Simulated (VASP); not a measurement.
Set up this calculation in VASP 6.6.1, as the native input.

| Property | Result |
| --- | --- |
| Task | single point |
| Functional | PBE |
| Potentials or basis | VASP PAW PBE potentials, release 64 (Ga_d, As) |
| Cutoff | 500 eV |
| k mesh | 6 × 6 × 4 |
| Occupations | gaussian, width 0.1 eV |
| Spin | no spin polarisation |
| Dipole correction | no |
| Further INCAR settings | ALGO = Normal; EDIFF = 1e-06; NBANDS = 30 |

The structure of Ga3As lies in POSCAR:

```
Ga3As
1.0
    3.8533919500      0.0000000000      0.0000000000
   -1.9266959800      3.3371353200      0.0000000000
    0.0000000000      0.0000000000      6.9398003900
Ga As
3 1
Direct
    0.3333333300      0.6666666700      0.0000000000
    0.6666666700      0.3333333300      0.0000000000
    0.0000000000      0.0000000000      0.0000000000
    0.0000000000      0.0000000000      0.5000000000
```

The cell was generated, and may not be a known phase.

These files were run (other wordings do the same):

INCAR

```
ALGO     = Normal         # electronic algorithm
EDIFF    = 1E-6           # SCF threshold, eV
ENCUT    = 500            # plane-wave cutoff, eV
GGA      = PE             # functional
GGA_COMPAT= F            
ISIF     = 2              # what is computed and relaxed
ISMEAR   = 0              # smearing method
LASPH    = T              # aspherical terms in the spheres
LCHARG   = T              # write CHGCAR
LELF     = T              # ELF
LREAL    = F              # projectors in reciprocal space
LVHAR    = T            
LWAVE    = F              # write WAVECAR
NBANDS   = 30             # bands
NELM     = 120            # most SCF steps
PREC     = Accurate       # precision mode
SIGMA    = 0.1            # smearing width, eV
```

KPOINTS

```
k-points
0
Gamma
  6 6 4
```

Potentials or basis: VASP PAW PBE potentials, release 64 (Ga_d, As).

Command:

```console
$ cat potpaw_PBE.64/Ga_d/POTCAR potpaw_PBE.64/As/POTCAR > POTCAR
$ mpirun -np 1 vasp_std > vasp.out
```

It gave:

```
Pressure               : 30.4 GPa
Band gap on the k mesh : zero (bands 22 and 23 overlap by 1.47 eV)
```

Caveat: the stress differs along the axes, from -8 to 50 GPa.

Wall time 57 s on 1 thread of Intel Xeon 8481C, with other jobs on the host, peak memory 0.21 GiB.
